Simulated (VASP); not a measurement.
HfTeSe, 6 atoms in the cell. The cell holds a slab with vacuum, 6 atoms: a = 3.823 Å, b = 3.823 Å, c = 24.227 Å, α = 90.00°, β = 90.00°, γ = 120.00°. 

| Quantity | Value |
| --- | --- |
| Program | VASP 6.6.1 |
| Task | single point |
| Functional | PBE |
| Dispersion | D3(BJ) |
| Potentials or basis | VASP PAW PBE potentials, release 64 (Hf_pv, Se, Te) |
| Cutoff | 400 eV |
| k mesh | 9 × 9 × 1 |
| Occupations | gaussian, width 0.1 eV |
| Spin | no spin polarisation |
| Dipole correction | yes |
| Further INCAR settings | ALGO = Normal; EDIFF = 1e-06; NBANDS = 31; NELMDL = -8 |

Potentials or basis: VASP PAW PBE potentials, release 64 (Hf_pv, Se, Te).

Run with:

```console
$ cat potpaw_PBE.64/Hf_pv/POTCAR potpaw_PBE.64/Se/POTCAR potpaw_PBE.64/Te/POTCAR > POTCAR
$ mpirun -np 1 vasp_std > vasp.out
```

Hardware: 1 thread of Intel(R) Xeon(R) 6975P-C (Granite Rapids), on a shared host.

Q: Estimate the wall time of this run.

A: Run time: 3.5 min on 1 thread of Intel(R) Xeon(R) 6975P-C (Granite Rapids) (shared host), peak memory 0.45 GiB. Counts: scf iterations 31, k points 25.
